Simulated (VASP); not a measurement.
# TiSi6Mo (P4/mmm) in VASP: notebook

Runs on TiSi6Mo. Level: PBE. Tasks: single point.

Everything below comes from runs of VASP 6.6.1. Logs are shortened: lines on timing, memory, paths and dates and some standing lists are left out, and cuts for length are marked.

## Step 1: The cell of the first run

The structure is tetragonal, space group P4/mmm (No. 123). The conventional cell has a = 4.232 Å, b = 4.232 Å, c = 7.412 Å, α = 90.00°, β = 90.00°, γ = 90.00°. Within 4.3 Å of Ti (site symmetry 4/mmm) lie 16 Si at 3.18 to 3.19 Å and 2 Mo at 3.71 Å and 4 Ti at 4.23 Å. Within 3.3 Å of Si (site symmetry 2mm) lie 7 Si at 2.47 to 2.99 Å and 2 Mo at 2.50 Å and 2 Ti at 3.18 Å. Within 2.9 Å of Si (site symmetry 4mm) lie 5 Si at 2.22 to 2.47 Å. Within 3.3 Å of Mo (site symmetry 4/mmm) lie 8 Si at 2.50 Å.

The cell was generated, and may not be a known phase.

## Step 2: Single point, PBE

Contents of INCAR:

```
  ALGO = Normal
  EDIFF = 1E-6
  ENCUT = 500
  GGA = PE
  GGA_COMPAT = F
  ISIF = 2
  ISMEAR = 0
  LASPH = T
  LCHARG = F
  LREAL = F
  LWAVE = F
  NBANDS = 35
  NELM = 120
  PREC = Accurate
  SIGMA = 0.2
```

Contents of KPOINTS:

```
k-points
0
Gamma
  4 4 2
```

Contents of POSCAR:

```
TiSi6Mo
1.0
    4.2320517802      0.0000000000      0.0000000000
    0.0000000000      4.2320517802      0.0000000000
    0.0000000000      0.0000000000      7.4120171239
Ti Si Mo
1 6 1
Direct
    0.0000000000      0.0000000000      0.0000000000
    0.5000000000      0.0000000000      0.6792706289
    0.0000000000      0.5000000000      0.6792706289
    0.5000000000      0.5000000000      0.1499947194
    0.5000000000      0.5000000000      0.8500052806
    0.0000000000      0.5000000000      0.3207293711
    0.5000000000      0.0000000000      0.3207293711
    0.0000000000      0.0000000000      0.5000000000
```

Potentials or basis: VASP PAW PBE potentials, release 64 (Ti_sv, Si, Mo_sv).

The run is started by

```sh
$ cat potpaw_PBE.64/Ti_sv/POTCAR potpaw_PBE.64/Si/POTCAR potpaw_PBE.64/Mo_sv/POTCAR > POTCAR
$ mpirun -np 1 vasp_std > vasp.out
```

OUTCAR:

```text
EDIFF = 1E-6
   ENCUT = 500
   GGA = PE
   ISIF = 2
   ISMEAR = 0
   LASPH = T
   LREAL = F
   NELM = 120
   PREC = Accurate

 ion  position               nearest neighbor table
   1  0.000  0.000  0.000-
   2  0.500  0.000  0.679-   5 2.47   5 2.47   8 2.50   8 2.50   7 2.66   3 2.99   3 2.99   3 2.99
                             3 2.99
   3  0.000  0.500  0.679-   5 2.47   5 2.47   8 2.50   8 2.50   6 2.66   2 2.99   2 2.99   2 2.99
                             2 2.99
   4  0.500  0.500  0.150-   5 2.22   6 2.47   7 2.47   7 2.47   6 2.47
   5  0.500  0.500  0.850-   4 2.22   3 2.47   2 2.47   2 2.47   3 2.47
   6  0.000  0.500  0.321-   4 2.47   4 2.47   8 2.50   8 2.50   3 2.66   7 2.99   7 2.99   7 2.99
                             7 2.99
   7  0.500  0.000  0.321-   4 2.47   4 2.47   8 2.50   8 2.50   2 2.66   6 2.99   6 2.99   6 2.99
                             6 2.99
   8  0.000  0.000  0.500-   2 2.50   3 2.50   6 2.50   7 2.50   3 2.50   6 2.50   2 2.50   7 2.50

  LATTYP: Found a simple tetragonal cell.
 ALAT       =     4.2320517802
 C/A-ratio  =     1.7514003866

  Lattice vectors:

 A1 = (   4.2320517802,   0.0000000000,   0.0000000000)
 A2 = (   0.0000000000,   4.2320517802,   0.0000000000)
 A3 = (   0.0000000000,   0.0000000000,   7.4120171239)

Analysis of symmetry for initial positions (statically):
=====================================================================
 Subroutine PRICEL returns:
 Original cell was already a primitive cell.

 Routine SETGRP: Setting up the symmetry group for a
 simple tetragonal supercell.

 Subroutine GETGRP returns: Found 16 space group operations
 (whereof 16 operations were pure point group operations)
 out of a pool of 16 trial point group operations.

The static configuration has the point symmetry D_4h.

Analysis of symmetry for dynamics (positions and initial velocities):
=====================================================================
 Subroutine PRICEL returns:
 Original cell was already a primitive cell.

 Routine SETGRP: Setting up the symmetry group for a
 simple tetragonal supercell.

 Subroutine GETGRP returns: Found 16 space group operations
 (whereof 16 operations were pure point group operations)
 out of a pool of 16 trial point group operations.

The dynamic configuration has the point symmetry D_4h.

 Subroutine INISYM returns: Found 16 space group operations
 (whereof 16 operations are pure point group operations),
 and found     1 'primitive' translations

----------------------------------------------------------------------------------------

                                     Primitive cell

  volume of cell :     132.7512

  direct lattice vectors                    reciprocal lattice vectors
     4.232051780  0.000000000  0.000000000     0.236292005  0.000000000  0.000000000
     0.000000000  4.232051780  0.000000000     0.000000000  0.236292005  0.000000000
     0.000000000  0.000000000  7.412017124     0.000000000  0.000000000  0.134916040

  length of vectors
     4.232051780  4.232051780  7.412017124     0.236292005  0.236292005  0.134916040

  position of ions in fractional coordinates (direct lattice)
     0.000000000  0.000000000  0.000000000
     0.500000000  0.000000000  0.679270629
     0.000000000  0.500000000  0.679270629
     0.500000000  0.500000000  0.149994719
     0.500000000  0.500000000  0.850005281
     0.000000000  0.500000000  0.320729371
     0.500000000  0.000000000  0.320729371
     0.000000000  0.000000000  0.500000000

  ion indices of the primitive-cell ions
   primitive index   ion index
                 1           1
                 2           2
                 3           3
                 4           4
                 5           5
                 6           6
                 7           7
                 8           8

----------------------------------------------------------------------------------------

 KPOINTS: k-points

Automatic generation of k-mesh.
 Grid dimensions read from file:
 generate k-points for:    4    4    2

 Generating k-lattice:

  Cartesian coordinates                     Fractional coordinates (reciprocal lattice)
     0.059073001  0.000000000  0.000000000     0.250000000  0.000000000  0.000000000
     0.000000000  0.059073001  0.000000000     0.000000000  0.250000000  0.000000000
     0.000000000  0.000000000  0.067458020     0.000000000  0.000000000  0.500000000

  Length of vectors
     0.059073001  0.059073001  0.067458020

  Shift w.r.t. Gamma in fractional coordinates (k-lattice)
     0.000000000  0.000000000  0.000000000

 Subroutine IBZKPT returns following result:
 ===========================================

 Found     12 irreducible k-points:

 Following reciprocal coordinates:
            Coordinates               Weight
  0.000000  0.000000  0.000000      1.000000
  0.250000  0.000000  0.000000      4.000000
  0.500000  0.000000  0.000000      2.000000
  0.250000  0.250000  0.000000      4.000000
  0.500000  0.250000  0.000000      4.000000
  0.500000  0.500000  0.000000      1.000000
  0.000000  0.000000  0.500000      1.000000
  0.250000  0.000000  0.500000      4.000000
  0.500000  0.000000  0.500000      2.000000
  0.250000  0.250000  0.500000      4.000000
  0.500000  0.250000  0.500000      4.000000
  0.500000  0.500000  0.500000      1.000000
   k-points           NKPTS =     12   k-points in BZ     NKDIM =     12   number of bands    NBANDS=     35
   number of dos      NEDOS =    301   number of ions     NIONS =      8
   total plane-waves  NPLWV =  55296
   dimension x,y,z NGX =    32 NGY =   32 NGZ =   54
   dimension x,y,z NGXF=    64 NGYF=   64 NGZF=  108
   ions per type =               1   6   1
   NGX,Y,Z   is equivalent  to a cutoff of  12.57, 12.57, 12.11 a.u.
   NGXF,Y,Z  is equivalent  to a cutoff of  25.14, 25.14, 24.22 a.u.
 SYSTEM =  unknown system
   PREC   = accura    normal or accurate (medium, high low for compatibility)
   ISTART =      0    job   : 0-new  1-cont  2-samecut
   ICHARG =      2    charge: 1-file 2-atom 10-const
   ISPIN  =      1    spin polarized calculation?
   LNONCOLLINEAR =      F non collinear calculations
   LSORBIT =      F    spin-orbit coupling
   LASPH  =      T    aspherical Exc in radial PAW
   ENCUT  =  500.0 eV  36.75 Ry    6.06 a.u.   7.72  7.72 13.51*2*pi/ulx,y,z
   NELM   =    120;   NELMIN=  2; NELMDL= -5     # of ELM steps
   EDIFF  = 0.1E-05   stopping-criterion for ELM
   LREAL  =      F    real-space projection
   EDIFFG = 0.1E-04   stopping-criterion for IOM
   NSW    =      0    number of steps for IOM
   IBRION =     -1    ionic relax: 0-MD 1-quasi-New 2-CG
   NFREE  =      0    steps in history (QN), initial steepest desc. (CG)
   ISIF   =      2    stress and relaxation
   ISYM   =      2    0-nonsym 1-usesym 2-fastsym
   POTIM  = 0.5000    time-step for ionic-motion
   TEBEG  =    0.0;   TEEND  =   0.0 temperature during run
   PSTRESS=    0.0 pullay stress
   NELECT =      50.0000    total number of electrons
   NUPDOWN=      -1.0000    fix difference up-down
   EMIN   =  10.00;   EMAX   =-10.00  energy-range for DOS
   EFERMI =   0.00;   METHOD = LEGACY
   ISMEAR =     0;   SIGMA  =   0.20  broadening in eV -4-tet -1-fermi 0-gaus
   EFERMI_NEDOS =   21; number of points for ismear=-14 and -15
   IALGO  =     38    algorithm
   IMIX   =      4    mixing-type and parameters
     AMIX     =   0.40;   BMIX     =  1.00
     AMIX_MAG =   1.60;   BMIX_MAG =  1.00
  volume/ion in A,a.u.               =      16.59       111.98
  Fermi-wavevector in a.u.,A,eV,Ry     =   1.182276  2.234177 19.017890  1.397776
  Thomas-Fermi vector in A             =   2.318533
   LORBIT       =      0    0 simple, 1 ext, 2 COOP (PROOUT), +10 PAW based schemes
   GGA     = PE    functional components
   LHFCALC =     F    Hartree Fock is set to
   AEXX    =    0.0000 exact exchange contribution
   IVDW    =     0    specifies the selected vdW correction
   LEPSILON=     F    determine dielectric tensor
   LRPA    =     F    only Hartree local field effects (RPA)
 non-spin polarized calculation
 Gauss-broadening in eV      SIGMA  =   0.20
  energy-cutoff  :      500.00
  volume of cell :      132.75
 maximum number of plane-waves:      3388
 NGX is ok and might be reduce to    32

 number of electron      49.9999996 magnetization

 Free energy of the ion-electron system (eV)
  ---------------------------------------------------
  ext. energy  EPLUGINS =         0.00000000
  ---------------------------------------------------
  free energy    TOTEN  =       -48.93129811 eV

  energy without entropy =      -48.76803617  energy(sigma->0) =      -48.84966714

 E-fermi :   8.8998     XC(G=0): -10.8950

 val. band max:        8.8380448947   @ k =   0.0000   0.0000   0.0000
 cond. band min:       8.9042272460   @ k =   0.2500   0.0000   0.5000
 fundamental gap:      0.0661823513
 Fermi energy:         8.8998320836

 k-point     1 :       0.0000    0.0000    0.0000
  band No.  band energies     occupation
      1     -51.2625      2.00000
      2     -49.1616      2.00000
      3     -25.5701      2.00000
      4     -25.4597      2.00000
      5     -25.4597      2.00000
      6     -25.4225      2.00000
[... 27 lines left out ...]
     34      11.8419      0.00000
     35      11.8419      0.00000

 k-point     2 :       0.2500    0.0000    0.0000
  band No.  band energies     occupation
      1     -51.2623      2.00000
      2     -49.1615      2.00000
      3     -25.5690      2.00000
      4     -25.4691      2.00000
      5     -25.4592      2.00000
      6     -25.4255      2.00000
[... 27 lines left out ...]
     34      11.2429      0.00000
     35      11.6860      0.00000
[... 340 lines left out ...]
     34      12.0683      0.00000
     35      12.7652      0.00000

 k-point    12 :       0.5000    0.5000    0.5000
  band No.  band energies     occupation
      1     -51.2616      2.00000
      2     -49.1611      2.00000
      3     -25.5636      2.00000
      4     -25.4772      2.00000
      5     -25.4772      2.00000
      6     -25.4280      2.00000
[... 27 lines left out ...]
     34      12.6541      0.00000
     35      13.2732      0.00000

------------------------ aborting loop because EDIFF is reached ----------------------------------------

  FORCE on cell =-STRESS in cart. coord.  units (eV):
  Direction    XX          YY          ZZ          XY          YZ          ZX
  --------------------------------------------------------------------------------------
  -------------------------------------------------------------------------------------
  Total        0.0584885      0.0584885     -0.0371846      0.0000000      0.0000000      0.0000000
  in kB        0.7058997      0.7058997     -0.4487819      0.0000000      0.0000000      0.0000000
  external PRESSURE =       0.3210058 kB  Pullay stress =       0.0000000 kB

 VOLUME and BASIS-vectors are now :
 -----------------------------------------------------------------------------
  energy-cutoff  :      500.00
  volume of cell :      132.75
      direct lattice vectors                 reciprocal lattice vectors
     4.232051780  0.000000000  0.000000000     0.236292005  0.000000000  0.000000000
     0.000000000  4.232051780  0.000000000     0.000000000  0.236292005  0.000000000
     0.000000000  0.000000000  7.412017124     0.000000000  0.000000000  0.134916040

 POSITION                                       TOTAL-FORCE (eV/Angst)
 -----------------------------------------------------------------------------------
      0.00000      0.00000      0.00000        -0.000000      0.000000     -0.000000
      2.11603      0.00000      5.03477        -0.000000     -0.000000      0.037540
      0.00000      2.11603      5.03477        -0.000000      0.000000      0.037540
      2.11603      2.11603      1.11176        -0.000000      0.000000      0.021618
      2.11603      2.11603      6.30025        -0.000000     -0.000000     -0.021618
      0.00000      2.11603      2.37725         0.000000      0.000000     -0.037540
      2.11603      0.00000      2.37725        -0.000000      0.000000     -0.037540
      0.00000      0.00000      3.70601        -0.000000      0.000000     -0.000000
 -----------------------------------------------------------------------------------
    total drift:                                0.000000      0.000000      0.000000

  FREE ENERGIE OF THE ION-ELECTRON SYSTEM (eV)
  ---------------------------------------------------
  free  energy   TOTEN  =       -48.9312981115 eV

  energy  without entropy=      -48.7680361660  energy(sigma->0) =      -48.84966714
```

Run time: 2.1 min. Hardware: 1 thread of Intel Xeon 8481C, shared host; peak memory 0.24 GiB.

Results:

- Free energy: -48.9313 eV
- Pressure: 0.0 GPa
- Largest force: 0.038 eV/Å
- Band gap on the k mesh: zero (bands 25 and 26 overlap by 0.89 eV)

Forces on the atoms (eV/Å):
```
Ti   0.000  0.000  0.000
Si   0.000  0.000  0.038
Si   0.000  0.000  0.038
Si   0.000  0.000  0.022
Si   0.000  0.000 -0.022
Si   0.000  0.000 -0.038
Si   0.000  0.000 -0.038
Mo   0.000  0.000  0.000
```

Levels at points of the mesh, in eV from the Fermi level:
| k point | band 20 | band 21 | band 22 | band 23 | band 24 | band 25 | band 26 | band 27 | band 28 | band 29 |
| --- | --- | --- | --- | --- | --- | --- | --- | --- | --- | --- |
| (0.00, 0.00, 0.00) | -2.27 | -1.98 | -0.85 | -0.85 | -0.82 | -0.07 | -0.06 | -0.06 | 0.10 | 0.31 |
| (0.50, 0.00, 0.00) | -2.58 | -1.89 | -1.66 | -1.31 | -1.26 | -1.26 | -0.08 | 0.31 | 0.40 | 0.94 |
| (0.50, 0.50, 0.00) | -1.90 | -1.90 | -1.73 | -1.02 | -0.93 | 0.41 | 0.45 | 0.68 | 0.95 | 0.95 |
| (0.00, 0.00, 0.50) | -1.62 | -1.62 | -1.49 | -1.39 | -0.75 | -0.22 | -0.16 | 0.11 | 0.11 | 0.42 |
| (0.50, 0.00, 0.50) | -2.31 | -2.06 | -2.00 | -1.80 | -0.72 | -0.51 | -0.30 | 0.07 | 0.17 | 0.33 |
| (0.50, 0.50, 0.50) | -3.03 | -3.03 | -2.77 | -1.73 | -0.69 | 0.41 | 0.43 | 0.67 | 1.01 | 1.01 |

Caveat: the k points lie up to 0.42 Å⁻¹ apart, too coarse for converged energies and pressures of a metal.

(Continued in part 2 of 2.)

The gap in the log of VASP goes by the Fermi energy; the results here count the filled bands.